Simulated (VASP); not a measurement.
A run of VASP 6.6.1 is set up as follows.

Contents of INCAR:

```
SYSTEM = Al3N
PREC = Accurate
ENCUT = 600
EDIFF = 1E-6
ISMEAR = 0
SIGMA = 0.1
LREAL = .FALSE.
LASPH = .TRUE.
NELM = 120
ALGO = Normal
ISIF = 2
LWAVE = .FALSE.
LCHARG = .TRUE.
GGA = PE
LELF = .TRUE.
LVHAR = .TRUE.
NBANDS = 15
GGA_COMPAT = .FALSE.
```

File KPOINTS:

```
regular mesh
0
G
  6 6 4
  0 0 0
```

File POSCAR:

```
Al3N
1.0
    3.9088773490      0.0000000000      0.0000000000
   -1.9544386745      3.3851870846      0.0000000000
    0.0000000000      0.0000000000      4.1254144135
Al N
3 1
Direct
    0.0000000000      0.0000000000      0.5000000000
    0.3333333333      0.6666666667      0.0000000000
    0.6666666667      0.3333333333      0.0000000000
    0.0000000000      0.0000000000      0.0000000000
```

Potentials or basis: VASP PAW PBE potentials, release 64 (Al, N).

Run with:

```console
$ cat potpaw_PBE.64/Al/POTCAR potpaw_PBE.64/N/POTCAR > POTCAR
$ mpirun -np 1 vasp_std > vasp.out
```

(1) What does it give for the band gap on the k mesh?

(2) What does it give for the pressure?

Answers

(1) zero (bands 7 and 8 overlap by 1.02 eV).

(2) 21.0 GPa.

Caveat: the k points lie up to 0.38 Å⁻¹ apart, too coarse for converged energies and pressures of a metal.

The PBE single point behind this (4 atoms in its input) took 22 s (wall time) on one MPI rank of Intel Xeon 8481C. The host was shared with other jobs, which can slow a run.
